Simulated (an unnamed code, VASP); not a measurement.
# Two plane-wave programs on Al3S4I

```
CELL_PARAMETERS angstrom
1.78397 1.02998 15.74981
-1.78397 1.02998 15.74981
0.00000 -2.05995 15.74981
ATOMIC_POSITIONS crystal
Al 0.23289 0.23289 0.23289
Al 0.50000 0.50000 0.50000
Al 0.76711 0.76711 0.76711
S 0.86211 0.86211 0.86211
S 0.13789 0.13789 0.13789
S 0.41173 0.41173 0.41173
S 0.58827 0.58827 0.58827
I 0.00000 0.00000 0.00000
```

Change from the starting cell: species swapped into the Pb4SeS3 type (R-3m, No. 166).

Alike in both runs: functional PBE; k mesh 4 × 4 × 4; occupations gaussian, width 0.15 eV; no spin polarisation.

The unnamed code relaxed the structure, and its values are those at the end. VASP's run is a single point on that final structure, the one shown.

|  | VASP | unnamed code |
| --- | --- | --- |
| version | VASP 6.6.1 | unnamed code |
| potentials or method | VASP PAW PBE potentials, release 64 (Al, S, I) | scalar-relativistic, plane waves, PAW |
| plane-wave cutoff (eV) | 520 | 420 |
| valence electrons in the cell | 40 | 50 |

```tsv
	VASP	unnamed code	unnamed code less VASP
gap on the k mesh at the Fermi level (eV)	none	none	-
pressure (GPa)	0.1	0.2	+0.10
rms of the force components (eV/Å)	0.003	0.005	+0.0012
```

A gap of «none» marks a metal or a gap that the smearing closes. With one functional, cell and mesh, what is left measures potentials, basis and numerics. VASP's potentials hold 40 valence electrons a cell and the unnamed code's 50, so a difference there can come from the potentials and not from the codes.

The k mesh is coarse, so the values compare programs but aren't converged. Neither program's run includes spin-orbit coupling.

Time and hardware:

|  | unnamed code | VASP |
| --- | --- | --- |
| wall time | 19 s | not given |
| run on | 1 thread | 1 core |
| processor | AMD EPYC 9R45 (Zen 5) | Intel Xeon 6975P-C (Granite Rapids) |
| launch command | `dft run input.yaml --threads 1 --pin off --max-ram 2560MiB --backend cpu --events-out ev --progress --plain --runs-dir out` | `mpirun -np 1 vasp_std > vasp.out` |

Each time is that of a single run on a shared host, so it is rough. The unnamed code's time covers its whole relaxation, of 12 steps. The unnamed code was a development build. These times show the scale of the cost.
